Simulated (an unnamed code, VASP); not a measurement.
## Two plane-wave programs on InAs

POSCAR

```
InAs
1.0
    0.0000000000      3.0786645648      3.0786645648
    3.0786645648      0.0000000000      3.0786645648
    3.0786645648      3.0786645648      0.0000000000
In As
1 1
Direct
    0.0000000000      0.0000000000      0.0000000000
    0.2500000000      0.2500000000      0.2500000000
```

Contents of INCAR.step1:

```
SYSTEM = InAs
  PREC = Accurate
  ENCUT = 520
  EDIFF = 1E-5
  ISMEAR = 0
  SIGMA = 0.02
  LREAL = .False.
  LASPH = .True.
  NELM = 60
  ALGO = Normal
  ISIF = 2
  LWAVE = .True.
  LCHARG = .False.
  GGA = PE
  NBANDS = 16
  KPAR = 4
```

File INCAR.step2:

```
SYSTEM = InAs
  PREC = Accurate
  ENCUT = 520
  EDIFF = 1E-6
  ISMEAR = 0
  SIGMA = 0.02
  LREAL = .False.
  LASPH = .True.
  NELM = 60
  ALGO = Normal
  ISIF = 2
  LWAVE = .False.
  LCHARG = .False.
  GGA = PE
  LHFCALC = .True.
  HFSCREEN = 0.2079
  PRECFOCK = Normal
  ISTART = 1
  NBANDS = 16
  KPAR = 4
```

Contents of KPOINTS:

```
Automatic mesh
0
Gamma
  8 8 8
  0 0 0
```

Input for the unnamed code:

```yaml
crystal:
  lattice:
    - [0.0, 3.0786645648, 3.0786645648]
    - [3.0786645648, 0.0, 3.0786645648]
    - [3.0786645648, 3.0786645648, 0.0]
  atoms:
    - { symbol: In, position: [0.0, 0.0, 0.0] }
    - { symbol: As, position: [0.25, 0.25, 0.25] }
scf:
  occupations: { method: gaussian, width: 0.02 }
output:
  forces: true
  stress: true
  eigenvalues: true
  write_density: true
  write_potential: true
  elf: true
  volumetric_format: npy
hamiltonian:
  xc: hse06
basis:
  ecutwfc: 500
kpoints:
  mp_grid: { grid: [8, 8, 8] }
```

Alike in both runs: task single point; functional HSE06; k mesh 8 × 8 × 8; occupations gaussian, width 0.02 eV; no spin polarisation.

```csv
,VASP,unnamed code
version,VASP 6.6.1,unnamed code
potentials or method,"VASP PAW PBE potentials, release 64 (In_d, As)","scalar-relativistic, plane waves, PAW"
plane-wave cutoff (eV),520,500
valence electrons in the cell,18,28
```

The unnamed code gave:

```
gap on the k mesh at the Fermi level (eV) : 0.21
least direct gap on the mesh (eV)         : 0.21
pressure (GPa)                            : -1.3
```

Which values does VASP return?

gap on the k mesh at the Fermi level (eV): 0.20; least direct gap on the mesh (eV): 0.20; pressure (GPa): -1.5.

With one functional, cell and mesh, what is left measures potentials, basis and numerics. VASP's potentials hold 18 valence electrons a cell and the unnamed code's 28, so a difference there can come from the potentials and not from the codes. The unnamed code's warnings: stress exchange threshold loose, stress scf threshold loose.

Time and hardware:

|  | unnamed code | VASP |
| --- | --- | --- |
| wall time | 27 s | not given |
| run on | 8 threads | 4 cores (one MPI rank each) |
| processor | Arm Neoverse V2 | AMD EPYC 9R45 (Zen 5) |
| launch command | `dft run input.yaml --threads 8 --pin off --max-ram 16384MiB --backend cpu --events-out ev --progress --plain --runs-dir out` | `mpirun -np 4 vasp_std > vasp.out` |

Each time is that of a single run on a shared host, so it is rough. A time includes anything else that the run computed. The unnamed code was a development build. These times show the scale of the cost.
